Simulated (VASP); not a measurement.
# Al2O3 (P-3m1) in VASP: vibrations by perturbation theory with LDA

Aim: the vibrations by perturbation theory of Al2O3 with LDA.

All numbers are computed with VASP 6.6.1; they aren't measurements. Logs are shortened: lines on timing, memory, paths and dates and some standing lists are left out, and cuts for length are marked.

## 1. The cell of the first run

Symmetry: P-3m1, No. 164, trigonal system. The conventional cell has a = 3.017 Å, b = 3.017 Å, c = 7.575 Å, α = 90.00°, β = 90.00°, γ = 120.00°. Within 2.2 Å of Al (site symmetry 3m) lie 4 O at 1.68 to 1.84 Å. O (site symmetry 3m) has 3 Al at 1.84 Å within 2.4 Å. O (site symmetry -3m) has 2 Al at 1.68 Å within 2.2 Å.

## 2. Vibrations by perturbation theory, LDA

Contents of INCAR:

```
SYSTEM = Al2O3
ALGO = Normal
EDIFF = 1E-8
ENCUT = 600
GGA_COMPAT = .FALSE.
IBRION = 8
ISIF = 2
ISMEAR = 0
LASPH = .TRUE.
LCHARG = .TRUE.
LREAL = .FALSE.
LWAVE = .FALSE.
NBANDS = 20
NELM = 120
NSW = 1
PREC = Accurate
SIGMA = 0.01
```

Contents of KPOINTS:

```
k-points
0
G
  8 8 4
  0 0 0
```

Contents of POSCAR:

```
Al2O3
1.0
    3.0174830000      0.0000000000      0.0000000000
   -1.5087410000      2.6132170000      0.0000000000
    0.0000000000      0.0000000000      7.5746360000
Al O
2 3
Direct
    0.0000000000      0.0000000000      0.2779510000
    0.0000000000      0.0000000000      0.7220490000
    0.3333333333      0.6666666667      0.1994540000
    0.6666666667      0.3333333333      0.8005460000
    0.0000000000      0.0000000000      0.5000000000
```

Potentials or basis: VASP PAW LDA potentials, release 64 (Al, O).

Launch:

```console
$ cat potpaw_LDA.64/Al/POTCAR potpaw_LDA.64/O/POTCAR > POTCAR
$ mpirun -np 1 vasp_std > vasp.out
```

OUTCAR:

```text
SYSTEM = Al2O3
   EDIFF = 1E-8
   ENCUT = 600
   IBRION = 8
   ISIF = 2
   ISMEAR = 0
   LASPH = .TRUE.
   LREAL = .FALSE.
   NELM = 120
   NSW = 1
   PREC = Accurate

 ion  position               nearest neighbor table
   1  0.000  0.000  0.278-   5 1.68   3 1.84   3 1.84   3 1.84   2 3.36
   2  0.000  0.000  0.722-   5 1.68   4 1.84   4 1.84   4 1.84   1 3.36
   3  0.333  0.667  0.199-   1 1.84   1 1.84   1 1.84
   4  0.667  0.333  0.801-   2 1.84   2 1.84   2 1.84
   5  0.000  0.000  0.500-   1 1.68   2 1.68

  LATTYP: Found a hexagonal cell.
 ALAT       =     3.0174830000
 C/A-ratio  =     2.5102497678

  Lattice vectors:

 A1 = (   3.0174830000,   0.0000000000,   0.0000000000)
 A2 = (  -1.5087410000,   2.6132170000,   0.0000000000)
 A3 = (   0.0000000000,   0.0000000000,   7.5746360000)

Analysis of symmetry for initial positions (statically):
=====================================================================
 Subroutine PRICEL returns:
 Original cell was already a primitive cell.

 Routine SETGRP: Setting up the symmetry group for a
 hexagonal supercell.

 Subroutine GETGRP returns: Found 12 space group operations
 (whereof 12 operations were pure point group operations)
 out of a pool of 24 trial point group operations.

The static configuration has the point symmetry D_3d.

Analysis of symmetry for dynamics (positions and initial velocities):
=====================================================================
 Subroutine PRICEL returns:
 Original cell was already a primitive cell.

 Routine SETGRP: Setting up the symmetry group for a
 hexagonal supercell.

 Subroutine GETGRP returns: Found 12 space group operations
 (whereof 12 operations were pure point group operations)
 out of a pool of 24 trial point group operations.

The dynamic configuration has the point symmetry D_3d.

 Subroutine INISYM returns: Found 12 space group operations
 (whereof 12 operations are pure point group operations),
 and found     1 'primitive' translations

----------------------------------------------------------------------------------------

                                     Primitive cell

  volume of cell :      59.7286

  direct lattice vectors                    reciprocal lattice vectors
     3.017483000  0.000000000  0.000000000     0.331402033  0.191334985  0.000000000
    -1.508741000  2.613217000  0.000000000     0.000000000  0.382670096  0.000000000
     0.000000000  0.000000000  7.574636000     0.000000000  0.000000000  0.132019545

  length of vectors
     3.017483000  3.017482808  7.574636000     0.382670072  0.382670096  0.132019545

  position of ions in fractional coordinates (direct lattice)
     0.000000000  0.000000000  0.277951000
     0.000000000  0.000000000  0.722049000
     0.333333333  0.666666667  0.199454000
     0.666666667  0.333333333  0.800546000
     0.000000000  0.000000000  0.500000000

  ion indices of the primitive-cell ions
   primitive index   ion index
                 1           1
                 2           2
                 3           3
                 4           4
                 5           5

----------------------------------------------------------------------------------------

 KPOINTS: k-points

Automatic generation of k-mesh.
 Grid dimensions read from file:
 generate k-points for:    8    8    4

 Generating k-lattice:

  Cartesian coordinates                     Fractional coordinates (reciprocal lattice)
     0.041425254  0.023916873  0.000000000     0.125000000  0.000000000  0.000000000
     0.000000000  0.047833762  0.000000000     0.000000000  0.125000000  0.000000000
     0.000000000  0.000000000  0.033004886     0.000000000  0.000000000  0.250000000

  Length of vectors
     0.047833759  0.047833762  0.033004886

[... 93 lines left out ...]
 number of electron      24.0000008 magnetization

 Free energy of the ion-electron system (eV)
  ---------------------------------------------------
  ext. energy  EPLUGINS =         0.00000000
  ---------------------------------------------------
  free energy    TOTEN  =       -39.69501487 eV

  energy without entropy =      -39.69501487  energy(sigma->0) =      -39.69501487

 E-fermi :   3.5755     XC(G=0): -10.2356

 val. band max:        3.4988423385   @ k =   0.0000   0.0000   0.0000
 cond. band min:       5.6879750722   @ k =   0.0000   0.0000   0.0000
 fundamental gap:      2.1891327337
 Fermi energy:         3.5754874042

 k-point     1 :       0.0000    0.0000    0.0000
  band No.  band energies     occupation
      1     -15.8247      2.00000
      2     -15.6179      2.00000
      3     -13.0594      2.00000
      4      -2.3792      2.00000
      5      -1.0185      2.00000
      6      -0.2166      2.00000
[... 541 lines left out ...]
     19      14.5557      0.00000
     20      15.4591      0.00000

 [... further k-points ...]

------------------------ aborting loop because EDIFF is reached ----------------------------------------

  FORCE on cell =-STRESS in cart. coord.  units (eV):
  Direction    XX          YY          ZZ          XY          YZ          ZX
  --------------------------------------------------------------------------------------
  -------------------------------------------------------------------------------------
  Total       -2.9989782     -2.9989784     -2.7372729     -0.0000006     -0.0000000      0.0000000
  in kB      -80.4455124    -80.4455165    -73.4254484     -0.0000154     -0.0000000      0.0000000
  external PRESSURE =     -78.1054924 kB  Pullay stress =       0.0000000 kB

 VOLUME and BASIS-vectors are now :
 -----------------------------------------------------------------------------
  energy-cutoff  :      600.00
  volume of cell :       59.73
      direct lattice vectors                 reciprocal lattice vectors
     3.017483000  0.000000000  0.000000000     0.331402033  0.191334985  0.000000000
    -1.508741000  2.613217000  0.000000000     0.000000000  0.382670096  0.000000000
     0.000000000  0.000000000  7.574636000     0.000000000  0.000000000  0.132019545

 POSITION                                       TOTAL-FORCE (eV/Angst)
 -----------------------------------------------------------------------------------
      0.00000      0.00000      2.10538        -0.000000     -0.000000      0.115689
      0.00000      0.00000      5.46926         0.000000      0.000000     -0.115689
      0.00000      1.74214      1.51079         0.000000     -0.000000      0.431147
      1.50874      0.87107      6.06384        -0.000000      0.000000     -0.431147
      0.00000      0.00000      3.78732         0.000000      0.000000      0.000000
 -----------------------------------------------------------------------------------
    total drift:                                0.000000      0.000000     -0.000000

  FREE ENERGIE OF THE ION-ELECTRON SYSTEM (eV)
  ---------------------------------------------------
  free  energy   TOTEN  =       -39.6950148684 eV

  energy  without entropy=      -39.6950148684  energy(sigma->0) =      -39.69501487

[... ionic steps 2 to 15 ...]

--------------------------------------- Ionic step       16  -------------------------------------------

------------------------ aborting loop because EDIFF is reached ----------------------------------------

[... ionic steps 17 to 17 ...]

--------------------------------------- Ionic step       18  -------------------------------------------

 Free energy of the ion-electron system (eV)
  ---------------------------------------------------
  ---------------------------------------------------
  free energy    TOTEN  =        -0.39095426 eV

  energy without entropy =       -0.39095426

------------------------ aborting loop because EDIFF is reached ----------------------------------------

 INTERNAL STRAIN TENSOR  FOR ION    5  DIRECTION 3   (eV/Angst):
 -----------------------------------------------------------------------------
     0.00683  0.00000 -0.00000
     0.00000  0.00683  0.00000
    -0.00000  0.00000 -0.01153

 INTERNAL STRAIN TENSOR FOR ION    5 for displacements in x,y,z  (eV/Angst):
          X           Y           Z          XY          YZ          ZX
  --------------------------------------------------------------------------------
  x     0.00000     0.00000     0.00000     0.00000     0.00000     0.00000
  y     0.00000     0.00000     0.00000     0.00000     0.00000     0.00000
  z     0.00000     0.00000     0.00000     0.00000     0.00000     0.00000

 SECOND DERIVATIVES (NOT SYMMETRIZED)
 ------------------------------------
               1X          1Y          1Z          2X          2Y          2Z          3X          3Y          3Z          4X          4Y          4Z          5X          5Y          5Z
  1X   -12.155335   -0.000002   -0.000000   -0.012988   -0.000000   -0.000000   12.215865    0.000002    0.000000    0.009176    0.000000    0.000000   -0.056717   -0.000000   -0.000000
  1Y    -0.000002  -12.155336    0.000000   -0.000000   -0.012988    0.000000    0.000002   12.215865    0.000000    0.000000    0.009176    0.000000   -0.000000   -0.056717    0.000000
  1Z    -0.000000    0.000000  -38.417487   -0.000000    0.000000    6.112616    0.000000    0.000000    9.966257   -0.000000    0.000000   -3.148166   -0.000000    0.000000   25.486780
  2X    -0.012988   -0.000000   -0.000000  -12.155335   -0.000002   -0.000000    0.009176    0.000000    0.000000   12.215865    0.000002    0.000000   -0.056717   -0.000000   -0.000000
  2Y    -0.000000   -0.012988    0.000000   -0.000002  -12.155336    0.000000    0.000000    0.009176    0.000000    0.000002   12.215865    0.000000   -0.000000   -0.056717    0.000000
  2Z    -0.000000    0.000000    6.112616   -0.000000    0.000000  -38.417487   -0.000000    0.000000   -3.148166    0.000000    0.000000    9.966257   -0.000000    0.000000   25.486780
  3X    12.219853    0.000002    0.000000    0.013332    0.000000    0.000000  -12.847546   -0.000002   -0.000000    0.102447    0.000000    0.000000    0.511915    0.000000    0.000000
  3Y     0.000002   12.219853    0.000000    0.000000    0.013332    0.000000   -0.000002  -12.847547    0.000000    0.000000    0.102447   -0.000000    0.000000    0.511915    0.000000
  3Z    -0.000000    0.000000    9.875628    0.000000    0.000000   -3.243344    0.000000    0.000000  -11.563500    0.000000   -0.000000    1.808883    0.000000    0.000000    3.122334
  4X     0.013332    0.000000    0.000000   12.219853    0.000002    0.000000    0.102447    0.000000    0.000000  -12.847546   -0.000002   -0.000000    0.511915    0.000000    0.000000
  4Y     0.000000    0.013332    0.000000    0.000002   12.219853    0.000000    0.000000    0.102447   -0.000000   -0.000002  -12.847547    0.000000    0.000000    0.511915    0.000000
  4Z     0.000000    0.000000   -3.243344   -0.000000    0.000000    9.875628    0.000000   -0.000000    1.808883    0.000000    0.000000  -11.563500    0.000000    0.000000    3.122334
  5X    -0.053021   -0.000000    0.000000   -0.053021   -0.000000    0.000000    0.514166    0.000000    0.000000    0.514166    0.000000    0.000000   -0.922291   -0.000000    0.000000
  5Y    -0.000000   -0.053021    0.000000   -0.000000   -0.053021    0.000000    0.000000    0.514166    0.000000    0.000000    0.514166    0.000000   -0.000000   -0.922291    0.000000
  5Z    -0.000000   -0.000000   25.666031   -0.000000   -0.000000   25.666031   -0.000000    0.000000    2.959766   -0.000000    0.000000    2.959766    0.000000    0.000000  -57.251595

 Eigenvectors and eigenvalues of the dynamical matrix
 ----------------------------------------------------

   1 f  =   33.158465 THz   208.340783 2PiTHz 1106.047353 cm-1   137.132333 meV
             X         Y         Z           dx          dy          dz
      0.000000  0.000000  2.105378     0.000000   -0.000000   -0.328516
      0.000000  0.000000  5.469258     0.000000   -0.000000   -0.328516
      0.000000  1.742145  1.510791    -0.000000    0.000000   -0.015922
      1.508742  0.871072  6.063845    -0.000000    0.000000   -0.015922
      0.000000  0.000000  3.787318     0.000000   -0.000000    0.885239
[... 105 lines left out ...]
  15 f/i=    0.010373 THz     0.065176 2PiTHz    0.346009 cm-1     0.042900 meV
             X         Y         Z           dx          dy          dz
      0.000000  0.000000  2.105378     0.338647    0.388079   -0.000000
      0.000000  0.000000  5.469258     0.338647    0.388079   -0.000000
      0.000000  1.742145  1.510791     0.260648    0.298695   -0.000000
      1.508742  0.871072  6.063845     0.260648    0.298695   -0.000000
      0.000000  0.000000  3.787318     0.258949    0.296748   -0.000000

--------------------------------------------------------------------------------------------------------

 ELASTIC MODULI CONTR FROM IONIC RELAXATION (kBar)
 Direction    XX          YY          ZZ          XY          YZ          ZX
 --------------------------------------------------------------------------------
 XX        -642.8000    199.7058   -165.4254     -0.0001   -456.5933     -0.0002
 YY         199.7058   -642.8000   -165.4254     -0.0001    456.5933      0.0001
 ZZ        -165.4254   -165.4254  -5063.4588     -0.0000     -0.0000     -0.0000
 XY          -0.0001     -0.0001     -0.0000   -421.2529      0.0001   -417.7682
 YZ        -456.5933    456.5933     -0.0000      0.0001   -498.7346     -0.0001
 ZX          -0.0002      0.0001     -0.0000   -417.7682     -0.0001   -431.3050
 --------------------------------------------------------------------------------
```

Wall time 9.4 min (1 thread of AMD EPYC 9755, shared host); peak memory 0.46 GiB.

Results:

| Item | Value |
| --- | --- |
| Highest phonon frequency at Γ, LO-TO splitting left out | 1106 cm⁻¹ |

Phonon frequencies in cm⁻¹ (negative: imaginary):
| q point | frequencies |
| --- | --- |
| (0.000, 0.000, 0.000) | 0 0 0 65 65 135 135 366 491 580 580 582 582 736 1106 |

Caveat: the cell stands under pressure or tension, which shifts response properties.
